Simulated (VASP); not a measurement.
## TlCl: single point with PBE+D3(BJ)

Crystal: TlCl.

```
Tl Cl
1.0
     3.87810    0.00000    0.00000
     0.00000    3.87810    0.00000
     0.00000    0.00000    3.87810
Tl Cl
1 1
Direct
  0.00000 0.00000 0.00000
  0.50000 0.50000 0.50000
```

```yaml
Program: VASP 6.6.1
Task: single point
Functional: PBE
Dispersion: D3(BJ)
Potentials_or_basis: VASP PAW PBE potentials, release 64 (Tl_d, Cl)
Cutoff: 500 eV
k_mesh: 8 × 8 × 8
Occupations: gaussian, width 0.02 eV
Spin: no spin polarisation
Dipole_correction: no
Further_INCAR_settings: ALGO = Normal; EDIFF = 1e-06; NBANDS = 17
```

```
Pressure                   : 2.5 GPa
Band gap on the k mesh     : 2.17 eV
Dispersion energy per atom : -0.259 eV
```

Levels at points of the mesh, in eV from the valence-band top:
| k point | band 7 | band 8 | band 9 | band 10 | band 11 | band 12 | band 13 | band 14 |
| --- | --- | --- | --- | --- | --- | --- | --- | --- |
| (0.00, 0.00, 0.00) | -4.47 | -1.37 | -1.37 | -1.37 | 7.69 | 7.69 | 7.69 | 7.93 |
| (0.50, 0.00, 0.00) | -5.24 | -0.97 | -0.97 | 0.00 | 2.17 | 6.56 | 6.56 | 8.92 |
| (0.50, 0.50, 0.00) | -3.31 | -2.75 | -2.75 | -0.92 | 4.86 | 4.86 | 8.33 | 8.45 |
| (0.50, 0.50, 0.50) | -2.20 | -1.85 | -1.85 | -1.85 | 2.67 | 2.67 | 2.67 | 12.67 |

Run time: 13 s on 1 thread of Intel(R) Xeon(R) Platinum 8488C (Sapphire Rapids), with other jobs on the host, peak memory 0.18 GiB.

Caveat: spin-orbit coupling is left out, which moves the levels of the heavy elements. A k mesh can miss the band edges.
